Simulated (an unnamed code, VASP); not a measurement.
Given: the input of a run of the unnamed code on SnTe.

Contents of input:

```
crystal:
  lattice:
    - [0.0, 3.0865288906, 3.0865288906]
    - [3.0865288906, 0.0, 3.0865288906]
    - [3.0865288906, 3.0865288906, 0.0]
  atoms:
    - { symbol: Te, position: [0.5, 0.5, 0.5] }
    - { symbol: Sn, position: [0.0, 0.0, 0.0] }
hamiltonian:
  xc: hse06
  pseudopotentials: { kind: paw }
kpoints:
  mp_grid: { grid: [4, 4, 4] }
scf:
  occupations: { method: fermi_dirac, width: 0.05 }
output:
  forces: true
  stress: true
  eigenvalues: true
```

Problem. Set up the same calculation for VASP 6.6.1. Potentials there: VASP PAW PBE potentials, release 64 (Te, Sn_d).

Solution. As run (the cutoff follows the program's own potentials):

Contents of POSCAR:

```
SnTe
1.0
    0.0000000000      3.0865288906      3.0865288906
    3.0865288906      0.0000000000      3.0865288906
    3.0865288906      3.0865288906      0.0000000000
Te Sn
1 1
Direct
    0.5000000000      0.5000000000      0.5000000000
    0.0000000000      0.0000000000      0.0000000000
```

File INCAR.step1:

```
SYSTEM = SnTe
PREC     = Accurate       ! precision mode
ENCUT    = 520            ! plane-wave cutoff, eV
EDIFF    = 1E-5           ! SCF threshold, eV
ISMEAR   = -1             ! smearing method
SIGMA    = 0.05           ! smearing width, eV
LREAL    = .False.        ! projectors in reciprocal space
LASPH    = .True.         ! aspherical terms in the spheres
NELM     = 60             ! most SCF steps
ALGO     = Normal         ! electronic algorithm
ISIF     = 2              ! what is computed and relaxed
LWAVE    = .True.         ! write WAVECAR
LCHARG   = .False.        ! write CHGCAR
NBANDS   = 17             ! bands
GGA      = PE             ! functional
```

The input INCAR.step2:

```
SYSTEM = SnTe
PREC     = Accurate       ! precision mode
ENCUT    = 520            ! plane-wave cutoff, eV
EDIFF    = 1E-7           ! SCF threshold, eV
ISMEAR   = -1             ! smearing method
SIGMA    = 0.05           ! smearing width, eV
LREAL    = .False.        ! projectors in reciprocal space
LASPH    = .True.         ! aspherical terms in the spheres
NELM     = 60             ! most SCF steps
ALGO     = Normal         ! electronic algorithm
ISIF     = 2              ! what is computed and relaxed
LWAVE    = .False.        ! write WAVECAR
LCHARG   = .False.        ! write CHGCAR
GGA      = PE             ! functional
LHFCALC  = .True.         ! exact exchange
HFSCREEN = 0.2079         ! screening, 1/A
PRECFOCK = Normal       
NBANDS   = 17             ! bands
ISTART   = 1
```

The input KPOINTS:

```
regular mesh
0
Gamma
  4 4 4
  0 0 0
```

Potentials or basis: VASP PAW PBE potentials, release 64 (Te, Sn_d).

The run is started by

```bash
$ cat potpaw_PBE.64/Te/POTCAR potpaw_PBE.64/Sn_d/POTCAR > POTCAR
$ cp INCAR.step1 INCAR
$ mpirun -np 1 vasp_std > vasp.out
$ cp INCAR.step2 INCAR
$ mpirun -np 1 vasp_std > vasp.out
```

Both were run:

|  | VASP | unnamed code | unnamed code less VASP |
| --- | --- | --- | --- |
| pressure (GPa) | 3.5 | 3.9 | +0.37 |

The functional is the same, so the differences come from potentials, cutoffs and numerics. VASP's potentials hold 20 valence electrons a cell and the unnamed code's 30, so a difference there can come from the potentials and not from the codes.

The k mesh is coarse, so the values compare programs but aren't converged. Neither program's run includes spin-orbit coupling.

Run times:

- unnamed code: 8 s of wall time on 1 NVIDIA H100 GPU, with 2 threads of an AMD EPYC 7R13 (Zen 3).

Each run was timed once on a host shared with other jobs, which can slow it. A run may also have computed things that aren't shown. The unnamed code was a development build. These times show the scale of the cost.
